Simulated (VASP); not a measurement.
TePb:

```xyz
2
Lattice="0.0000 3.2679 3.2679 3.2679 0.0000 3.2679 3.2679 3.2679 0.0000" Properties=species:S:1:pos:R:3 pbc="T T T"
Te    3.2679    3.2679    3.2679
Pb    0.0000    0.0000    0.0000
```

Base run:

- Program: VASP 6.6.1
- Functional: r2SCAN
- Potentials or basis: VASP PAW PBE potentials, release 64 (Te, Pb_d)
- Cutoff: 550 eV
- k mesh: 4 × 4 × 4
- Occupations: gaussian, width 0.01 eV
- Spin: no spin polarisation

Its results: band gap on the k mesh 1.09 eV; pressure 0.0 GPa.

Problem. The run is repeated on the same cell with these changes: functional from r2SCAN to HSE06; cutoff from 550 eV to 400 eV. What comes out?

Solution. Band gap on the k mesh 1.17 eV; pressure -0.5 GPa.

Caveats: the PAW data sets were made with another functional, which shifts forces and pressure a little; spin-orbit coupling is left out, which moves the levels of the heavy elements.

A k mesh can miss the band edges.

Wall time of the runs with 2 atoms in the input: r2SCAN single point, 55 s; HSE06 single point, 8 min. They ran on one MPI rank of Intel Xeon 8481C. The times give a sense of scale, and aren't a controlled comparison. The hosts were shared with other jobs, which can slow a run.
